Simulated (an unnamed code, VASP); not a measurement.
**One calculation of Ir, two programs**

Contents of INCAR:

```
PREC     = Accurate       # precision mode
ENCUT    = 520            # plane-wave cutoff, eV
EDIFF    = 1E-6           # SCF threshold, eV
ISMEAR   = -1             # smearing method
SIGMA    = 0.1            # smearing width, eV
LREAL    = F              # projectors in reciprocal space
LASPH    = T              # aspherical terms in the spheres
NELM     = 60             # most SCF steps
ALGO     = Normal         # electronic algorithm
ISIF     = 2              # what is computed and relaxed
LWAVE    = F              # write WAVECAR
LCHARG   = F              # write CHGCAR
LDIPOL   = T            
IDIPOL   = 3            
DIPOL    = 0.5 0.5 0.500
GGA      = PE             # functional
NBANDS   = 30             # bands
```

Contents of KPOINTS:

```
regular mesh
0
Gamma
  15 15 1
```

File POSCAR:

```
Ir
1.0
    2.7380282313      0.0000000000      0.0000000000
   -1.3690141156      2.3712020046      0.0000000000
    0.0000000000      0.0000000000     19.8373000000
Ir
5
Direct
    0.8333333333      0.1666666667      0.2772562538
    0.1666666667      0.8333333333      0.3875926494
    0.5000000000      0.5000000000      0.5000000020
    0.8333333333      0.1666666667      0.6124073531
    0.1666666667      0.8333333333      0.7227437462
```

Input for the unnamed code:

```yaml
crystal:
  lattice:
    - [2.7380282313, 0.0, 0.0]
    - [-1.3690141156, 2.3712020046, 0.0]
    - [0.0, 0.0, 19.8373]
  atoms:
    - { symbol: Ir, position: [0.8333333333, 0.1666666667, 0.2772562538] }
    - { symbol: Ir, position: [0.1666666667, 0.8333333333, 0.3875926494] }
    - { symbol: Ir, position: [0.5, 0.5, 0.500000002] }
    - { symbol: Ir, position: [0.8333333333, 0.1666666667, 0.6124073531] }
    - { symbol: Ir, position: [0.1666666667, 0.8333333333, 0.7227437462] }
kpoints:
  mp_grid: { grid: [15, 15, 1] }
scf:
  occupations: { method: fermi_dirac, width: 0.1 }
hamiltonian:
  xc: pbe
  pseudopotentials: { kind: paw }
output:
  forces: true
  stress: true
  eigenvalues: true
efield:
  axis: 3
  amplitude: 0
  dipole_correction: true
```

Alike in both runs: task single point; functional PBE; k mesh 15 × 15 × 1; occupations fermi-dirac, width 0.1 eV; no spin polarisation.

|  | VASP | unnamed code |
| --- | --- | --- |
| version | VASP 6.6.1 | unnamed code |
| potentials or method | VASP PAW PBE potentials, release 64 (Ir) | PAW with the unnamed code's default frozen-core files, scalar-relativistic |
| plane-wave cutoff (eV) | 520 | 420 |
| valence electrons in the cell | 45 | 85 |

```csv
,VASP,unnamed code,unnamed code less VASP
rms of the force components (eV/Å),0.010,0.002,-0.0073
```

Atom by atom the forces differ by 0.012 eV/Å (rms over components). VASP's potentials hold 45 valence electrons a cell and the unnamed code's 85, so a difference there can come from the potentials and not from the codes. The unnamed code's warnings: vacuum density over bound.

Spin-orbit coupling is off throughout.

Cost of the runs:

|  | unnamed code | VASP |
| --- | --- | --- |
| wall time | 2.4 s | not given |
| run on | 2 threads | 1 core |
| processor | AMD EPYC 9R45 (Zen 5) | Intel Xeon 6975P-C (Granite Rapids) |
| launch command | `dft run input.yaml --threads 2 --pin off --max-ram 4096MiB --backend cpu --events-out ev --progress --plain --runs-dir out` | `mpirun -np 1 vasp_std > vasp.out` |

Each run was timed once on a host shared with other jobs, which can slow it. A time includes anything else that the run computed. The unnamed code was a development build.
